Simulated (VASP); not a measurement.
# OsO3 (R3c) in VASP: single point with r2SCAN

Aim: the single point of OsO3 with r2SCAN.

All numbers are computed with VASP 6.6.1; they aren't measurements. Logs are shortened: lines on timing, memory, paths and dates and some standing lists are left out, and cuts for length are marked.

**1. The cell of the first run**

The structure is trigonal, space group R3c (No. 161). The conventional cell has a = 5.118 Å, b = 5.118 Å, c = 13.972 Å, α = 90.00°, β = 90.00°, γ = 120.00°. Within 2.7 Å of Os (site symmetry 3) lie 6 O at 2.01 to 2.09 Å. Within 2.8 Å of O (site symmetry 1) lie 2 Os at 2.01 to 2.09 Å and 4 O at 2.59 to 2.79 Å.

**2. Single point, r2SCAN**

File POSCAR:

```
OsO3
1.0
    2.3740862200     -4.5335024300      0.0000000000
    0.0000000000      2.8883766800     -4.2244771200
    3.1414932300      4.5335024300      0.0000000000
Os O
2 6
Direct
    0.1050000000      0.8950000000      0.3150000000
    0.6050000000      0.3950000000      0.8150000000
    0.2920000000      0.0000000000      0.0000000000
    0.0000000000      0.2920000000      0.0000000000
    0.7080000000      0.7080000000      0.0000000000
    0.2080000000      0.5000000000      0.5000000000
    0.7920000000      0.7920000000      0.5000000000
    0.5000000000      0.2080000000      0.5000000000
```

File INCAR.step1:

```
PREC = Accurate
ENCUT = 520
ISMEAR = -5
SIGMA = 0.0126
LREAL = F
LASPH = T
NELM = 100
LMAXMIX = 4
NBANDS = 36
GGA = PE
ALGO = Normal
EDIFF = 1E-4
LWAVE = T
LCHARG = F
```

File INCAR.step2:

```
PREC = Accurate
ENCUT = 520
EDIFF = 1E-6
ISMEAR = 1
SIGMA = 0.0126
LREAL = F
LASPH = T
NELM = 100
ALGO = Normal
ISIF = 2
LWAVE = F
LCHARG = F
LMAXMIX = 4
METAGGA = R2SCAN
LMIXTAU = T
LORBIT = 11
NBANDS = 36
ISTART = 1
```

File KPOINTS:

```
regular mesh
0
Gamma
  6 6 6
```

Potentials or basis: VASP PAW PBE potentials, release 64 (Os, O).

Run with:

```bash
cat potpaw_PBE.64/Os/POTCAR potpaw_PBE.64/O/POTCAR > POTCAR
cp INCAR.step1 INCAR
mpirun -np 1 vasp_std > vasp.out
cp INCAR.step2 INCAR
mpirun -np 1 vasp_std > vasp.out
```

OUTCAR:

```text
PREC = Accurate
   ENCUT = 520
   EDIFF = 1E-6
   ISMEAR = 1
   LREAL = F
   LASPH = T
   NELM = 100
   ISIF = 2
   METAGGA = R2SCAN
   LORBIT = 11
   ISTART = 1

 ion  position               nearest neighbor table
   1  0.105  0.895  0.315-   8 2.01   6 2.01   7 2.01   5 2.09   4 2.09   3 2.09
   2  0.605  0.395  0.815-   4 2.01   5 2.01   3 2.01   6 2.09   8 2.09   7 2.09
   3  0.292  0.000  0.000-   2 2.01   1 2.09
   4  0.000  0.292  0.000-   2 2.01   1 2.09
   5  0.708  0.708  0.000-   2 2.01   1 2.09
   6  0.208  0.500  0.500-   1 2.01   2 2.09
   7  0.792  0.792  0.500-   1 2.01   2 2.09
   8  0.500  0.208  0.500-   1 2.01   2 2.09

  LATTYP: Found a trigonal (rhomboedric) cell.
 ALAT       =     5.5155802401
 COS(alpha) =     0.5695671341

  Lattice vectors:

 A1 = (   3.1414932300,   1.6451257500,   4.2244771200)
 A2 = (   5.5155794500,   0.0000000000,   0.0000000000)
 A3 = (   3.1414932300,   4.5335024300,   0.0000000000)

Analysis of symmetry for initial positions (statically):
=====================================================================
 Subroutine PRICEL returns:
 Original cell was already a primitive cell.

 Routine SETGRP: Setting up the symmetry group for a
 trigonal (rhombohedral) supercell.

 Subroutine GETGRP returns: Found  6 space group operations
 (whereof  3 operations were pure point group operations)
 out of a pool of 12 trial point group operations.

The static configuration has the point symmetry C_3 .
 The point group associated with its full space group is C_3v.

Analysis of symmetry for dynamics (positions and initial velocities):
=====================================================================
 Subroutine PRICEL returns:
 Original cell was already a primitive cell.

 Routine SETGRP: Setting up the symmetry group for a
 trigonal (rhombohedral) supercell.

 Subroutine GETGRP returns: Found  6 space group operations
 (whereof  3 operations were pure point group operations)
 out of a pool of 12 trial point group operations.

The dynamic configuration has the point symmetry C_3 .
 The point group associated with its full space group is C_3v.

 Subroutine INISYM returns: Found  6 space group operations
 (whereof  3 operations are pure point group operations),
 and found     1 'primitive' translations

----------------------------------------------------------------------------------------

                                     Primitive cell

  volume of cell :     105.6326

  direct lattice vectors                    reciprocal lattice vectors
     2.374086220 -4.533502430  0.000000000     0.181304613 -0.125635141 -0.085899769
     0.000000000  2.888376680 -4.224477120     0.000000000  0.000000000 -0.236715686
     3.141493230  4.533502430  0.000000000     0.181304613  0.094944867  0.064916091

  length of vectors
     5.117512058  5.117511777  5.515580114     0.236715698  0.236715686  0.214709081

  position of ions in fractional coordinates (direct lattice)
     0.105000000  0.895000000  0.315000000
     0.605000000  0.395000000  0.815000000
     0.292000000  0.000000000  1.000000000
     0.000000000  0.292000000  0.000000000
     0.708000000  0.708000000  1.000000000
     0.208000000  0.500000000  0.500000000
     0.792000000  0.792000000  0.500000000
     0.500000000  0.208000000  0.500000000

  ion indices of the primitive-cell ions
   primitive index   ion index
                 1           1
                 2           2
                 3           3
                 4           4
                 5           5
                 6           6
                 7           7
                 8           8

----------------------------------------------------------------------------------------

 KPOINTS: regular mesh

Automatic generation of k-mesh.
 Grid dimensions read from file:
 generate k-points for:    6    6    6

 Generating k-lattice:

  Cartesian coordinates                     Fractional coordinates (reciprocal lattice)
     0.030217436 -0.020939190 -0.014316628     0.166666667  0.000000000  0.000000000
     0.000000000  0.000000000 -0.039452614     0.000000000  0.166666667  0.000000000
     0.030217436  0.015824144  0.010819348     0.000000000  0.000000000  0.166666667

  Length of vectors
     0.039452616  0.039452614  0.035784847

  Shift w.r.t. Gamma in fractional coordinates (k-lattice)
     0.000000000  0.000000000  0.000000000

 Subroutine IBZKPT returns following result:
 ===========================================

 Found     32 irreducible k-points:

 Following reciprocal coordinates:
            Coordinates               Weight
  0.000000  0.000000  0.000000      1.000000
  0.166667 -0.000000  0.000000      6.000000
  0.333333 -0.000000 -0.000000      6.000000
  0.500000 -0.000000  0.000000      3.000000
  0.166667  0.166667  0.000000      6.000000
  0.333333  0.166667 -0.000000     12.000000
[... 16 lines left out ...]
  0.500000  0.500000  0.166667      6.000000
  0.166667 -0.333333  0.166667     12.000000
 [... further k-points ...]
   k-points           NKPTS =     32   k-points in BZ     NKDIM =     32   number of bands    NBANDS=     36
   number of dos      NEDOS =    301   number of ions     NIONS =      8
   total plane-waves  NPLWV =  67200
   dimension x,y,z NGX =    40 NGY =   40 NGZ =   42
   dimension x,y,z NGXF=    80 NGYF=   80 NGZF=   84
   ions per type =               2   6
   NGX,Y,Z   is equivalent  to a cutoff of  12.99, 12.99, 12.66 a.u.
   NGXF,Y,Z  is equivalent  to a cutoff of  25.99, 25.99, 25.32 a.u.
 SYSTEM =  unknown system
   PREC   = accura    normal or accurate (medium, high low for compatibility)
   ISTART =      1    job   : 0-new  1-cont  2-samecut
   ICHARG =      0    charge: 1-file 2-atom 10-const
   ISPIN  =      1    spin polarized calculation?
   LNONCOLLINEAR =      F non collinear calculations
   LSORBIT =      F    spin-orbit coupling
   LASPH  =      T    aspherical Exc in radial PAW
   ENCUT  =  520.0 eV  38.22 Ry    6.18 a.u.   9.52  9.52 10.26*2*pi/ulx,y,z
   NELM   =    100;   NELMIN=  2; NELMDL=  0     # of ELM steps
   EDIFF  = 0.1E-05   stopping-criterion for ELM
   LREAL  =      F    real-space projection
   EDIFFG = 0.1E-04   stopping-criterion for IOM
   NSW    =      0    number of steps for IOM
   IBRION =     -1    ionic relax: 0-MD 1-quasi-New 2-CG
   NFREE  =      0    steps in history (QN), initial steepest desc. (CG)
   ISIF   =      2    stress and relaxation
   ISYM   =      2    0-nonsym 1-usesym 2-fastsym
   POTIM  = 0.5000    time-step for ionic-motion
   TEBEG  =    0.0;   TEEND  =   0.0 temperature during run
   PSTRESS=    0.0 pullay stress
   NELECT =      52.0000    total number of electrons
   NUPDOWN=      -1.0000    fix difference up-down
   EMIN   =  10.00;   EMAX   =-10.00  energy-range for DOS
   EFERMI =   0.00;   METHOD = LEGACY
   ISMEAR =     1;   SIGMA  =   0.01  broadening in eV -4-tet -1-fermi 0-gaus
   EFERMI_NEDOS =   21; number of points for ismear=-14 and -15
   IALGO  =     38    algorithm
   IMIX   =      4    mixing-type and parameters
     AMIX     =   0.40;   BMIX     =  1.00
     AMIX_MAG =   1.60;   BMIX_MAG =  1.00
  volume/ion in A,a.u.               =      13.20        89.11
  Fermi-wavevector in a.u.,A,eV,Ry     =   1.292637  2.442730 22.734121  1.670911
  Thomas-Fermi vector in A             =   2.424333
   LORBIT       =     11    0 simple, 1 ext, 2 COOP (PROOUT), +10 PAW based schemes
   METAGGA = R2SCAN    functional components
   LHFCALC =     F    Hartree Fock is set to
   AEXX    =    0.0000 exact exchange contribution
   IVDW    =     0    specifies the selected vdW correction
   LEPSILON=     F    determine dielectric tensor
   LRPA    =     F    only Hartree local field effects (RPA)
 non-spin polarized calculation
 Methfessel and Paxton  Order N= 1 SIGMA  =   0.01
  energy-cutoff  :      520.00
  volume of cell :      105.63
 maximum number of plane-waves:      2879
 NGX is ok and might be reduce to    40
   NGX = 19   NGY = 19   NGZ = 21

 number of electron      52.0000003 magnetization

 Free energy of the ion-electron system (eV)
  ---------------------------------------------------
  ext. energy  EPLUGINS =         0.00000000
  ---------------------------------------------------
  free energy    TOTEN  =      -144.94656021 eV

  energy without entropy =     -144.94645932  energy(sigma->0) =     -144.94652658

 E-fermi :   1.2850     XC(G=0): -11.0317

 val. band max:        1.2802165748   @ k =  -0.0000   0.0000   0.3333
 cond. band min:       1.2858473464   @ k =   0.1667  -0.1667   0.3333
 fundamental gap:      0.0056307716
 Fermi energy:         1.2849949463

 k-point     1 :       0.0000    0.0000    0.0000
  band No.  band energies     occupation
      1     -18.6544      2.00000
      2     -17.5544      2.00000
      3     -17.5544      2.00000
      4     -17.3000      2.00000
      5     -16.9923      2.00000
      6     -16.9923      2.00000
[... 28 lines left out ...]
     35       6.8766      0.00000
     36      10.9870      0.00000

 k-point     2 :       0.1667   -0.0000    0.0000
  band No.  band energies     occupation
      1     -18.5593      2.00000
      2     -17.5411      2.00000
      3     -17.5252      2.00000
      4     -17.3469      2.00000
      5     -17.0630      2.00000
      6     -17.0420      2.00000
[... 28 lines left out ...]
     35       7.3629      0.00000
     36      11.1406      0.00000
[... 817 lines left out ...]
     35       9.9358      0.00000
     36      11.0306      0.00000

 k-point    24 :       0.1667   -0.3333    0.1667
  band No.  band energies     occupation
      1     -18.2024      2.00000
      2     -17.7457      2.00000
      3     -17.4554      2.00000
      4     -17.3437      2.00000
      5     -17.2270      2.00000
      6     -17.1674      2.00000
[... 28 lines left out ...]
     35       9.2689      0.00000
     36      10.9422      0.00000

 [... further k-points ...]

------------------------ aborting loop because EDIFF is reached ----------------------------------------

  FORCE on cell =-STRESS in cart. coord.  units (eV):
  Direction    XX          YY          ZZ          XY          YZ          ZX
  --------------------------------------------------------------------------------------
  -------------------------------------------------------------------------------------
  Total      -22.3442947    -23.5611637    -23.8060172      0.8780285      0.3143742      0.6003293
  in kB     -338.9060125   -357.3628135   -361.0766174     13.3174553      4.7682558      9.1054654
  external PRESSURE =    -352.4484811 kB  Pullay stress =       0.0000000 kB

 VOLUME and BASIS-vectors are now :
 -----------------------------------------------------------------------------
  energy-cutoff  :      520.00
  volume of cell :      105.63
      direct lattice vectors                 reciprocal lattice vectors
     2.374086220 -4.533502430  0.000000000     0.181304613 -0.125635141 -0.085899769
     0.000000000  2.888376680 -4.224477120     0.000000000  0.000000000 -0.236715686
     3.141493230  4.533502430  0.000000000     0.181304613  0.094944867  0.064916091

 POSITION                                       TOTAL-FORCE (eV/Angst)
 -----------------------------------------------------------------------------------
      1.23885      3.53713     -3.78091        -1.174919     -0.615277     -0.420680
      3.99664      2.09294     -1.66867        -1.174919     -0.615277     -0.420680
      0.69323     -1.32378      0.00000         1.926499     -0.801714     -2.673960
      0.00000      0.84341     -1.23355        -1.189887      3.168363      0.223266
      1.68085     -1.16475     -2.99093         0.438307     -1.751372      2.871373
      2.06456      2.76797     -2.11224         0.438307      2.040105     -2.673960
      3.45102      0.96381     -3.34579         1.926499     -2.782617      0.223266
      2.75779      0.60078     -0.87869        -1.189887      1.357789      2.871373
 -----------------------------------------------------------------------------------
    total drift:                                0.000087      0.000031      0.000017

  FREE ENERGIE OF THE ION-ELECTRON SYSTEM (eV)
  ---------------------------------------------------
  free  energy   TOTEN  =      -144.9465602150 eV

  energy  without entropy=     -144.9464593164  energy(sigma->0) =     -144.94652658

 total charge

# of ion       s       p       d       tot
------------------------------------------
    1        0.519   0.677   5.525   6.722
    2        0.519   0.677   5.525   6.722
    3        1.592   3.277   0.000   4.869
    4        1.592   3.277   0.000   4.869
    5        1.592   3.277   0.000   4.869
    6        1.592   3.277   0.000   4.869
    7        1.592   3.277   0.000   4.869
    8        1.592   3.277   0.000   4.869
--------------------------------------------------
tot         10.591  21.014  11.050  42.656
```

Wall time 6.4 min (1 thread of Intel Xeon Platinum 8488C (Sapphire Rapids), shared host); peak memory 0.32 GiB.

What came out:

| Item | Value |
| --- | --- |
| Free energy | -144.9466 eV |
| Pressure | -35.2 GPa |
| Largest force | 3.392 eV/Å |
| Band gap on the k mesh | zero (bands 26 and 27 overlap by 0.31 eV) |
| Valence electrons inside the program's atomic spheres | Os 6.72; O 4.87 |

Forces on the atoms (eV/Å):
```
Os  -1.175 -0.615 -0.421
Os  -1.175 -0.615 -0.421
O    1.926 -0.802 -2.674
O   -1.190  3.168  0.223
O    0.438 -1.751  2.871
O    0.438  2.040 -2.674
O    1.926 -2.783  0.223
O   -1.190  1.358  2.871
```

Caveat: the cell stands under tension; the PAW data sets were made with another functional, which shifts forces and pressure a little; spin-orbit coupling is left out, which moves the levels of the heavy elements; tetrahedron occupations give inexact forces and stress in metals.
